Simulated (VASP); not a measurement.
CsGe3Cl: relaxation of cell and atoms with PBE

CsGe3Cl:

```xyz
5
Lattice="5.0698 0.0000 0.0000 0.0000 5.0698 0.0000 0.0000 0.0000 5.0698" Properties=species:S:1:pos:R:3 pbc="T T T"
Cs    0.0000    0.0000    0.0000
Ge    0.0000    2.5349    2.5349
Ge    2.5349    0.0000    2.5349
Ge    2.5349    2.5349    0.0000
Cl    2.5349    2.5349    2.5349
```

The cell was generated, and may not be a known phase.

```yaml
Program: VASP 6.6.1
Task: relaxation of cell and atoms
Functional: PBE
Potentials_or_basis: VASP PAW PBE potentials, release 64 (Cs_sv, Ge_d, Cl)
Cutoff: 600 eV
k_mesh: 4 × 4 × 4
Occupations: gaussian, width 0.1 eV
Spin: no spin polarisation
Dipole_correction: no
Further_INCAR_settings: ALGO = Normal; EDIFF = 1e-06; IBRION = 2; EDIFFG = -0.04; NSW = 90; ISIF = 3
```

- Relaxed volume: 31.21 Å³/atom
- Relaxed cell: a = 5.384 Å, b = 5.384 Å, c = 5.384 Å, α = 90.00°, β = 90.00°, γ = 90.00°
- Space group after relaxing (to 0.1 Å): Pm-3m (No. 221)
- Energy gained by relaxing: 75.8 meV/atom
- Ionic steps: 4
- Pressure after relaxing: -0.1 GPa
- Band gap on the k mesh: zero (bands 29 and 30 overlap by 0.73 eV)

The path:
| step | energy change (eV) | largest force (eV/Å) | pressure (GPa) | volume (Å³) |
| --- | --- | --- | --- | --- |
| 1 | 0.0000 | 0.0000 | 5.73 | 130.31 |
| 2 | -0.3581 | 0.0000 | 1.07 | 148.69 |
| 3 | -0.3768 | 0.0000 | -0.23 | 157.74 |
| 4 | -0.3790 | 0.0000 | -0.11 | 156.05 |

Final structure:
```cif
data_structure
_symmetry_space_group_name_H-M 'P 1'
_symmetry_Int_Tables_number 1
_cell_length_a 5.3838
_cell_length_b 5.3838
_cell_length_c 5.3838
_cell_angle_alpha 90.000
_cell_angle_beta 90.000
_cell_angle_gamma 90.000
_cell_volume 156.05
loop_
_atom_site_label
_atom_site_type_symbol
_atom_site_fract_x
_atom_site_fract_y
_atom_site_fract_z
_atom_site_occupancy
Cs1 Cs 0.00000 0.00000 0.00000 1
Ge1 Ge 0.00000 0.50000 0.50000 1
Ge2 Ge 0.50000 0.00000 0.50000 1
Ge3 Ge 0.50000 0.50000 0.00000 1
Cl1 Cl 0.50000 0.50000 0.50000 1
```

Levels at points of the mesh, in eV from the Fermi level:
```csv
k point,band 26,band 27,band 28,band 29,band 30,band 31,band 32,band 33
"(0.00, 0.00, 0.00)",-6.72,0.45,0.45,0.45,0.83,0.83,0.83,3.35
"(0.50, 0.00, 0.00)",-3.70,-0.41,-0.33,-0.03,-0.03,0.09,0.09,0.52
"(0.50, 0.50, 0.00)",-3.61,-2.28,-0.52,-0.52,0.08,0.34,0.34,0.97
"(0.50, 0.50, 0.50)",-3.65,-1.43,-1.43,-1.43,-0.28,1.03,1.03,2.53
```

Run time: 3 min on 1 thread of AMD EPYC 7R43 64-Core Processor (Zen 3) (shared host), peak memory 0.25 GiB.

Caveat: the volume moved by over 15 % at a fixed basis, so the end points are rough; spin-orbit coupling is left out, which moves the levels of the heavy elements.
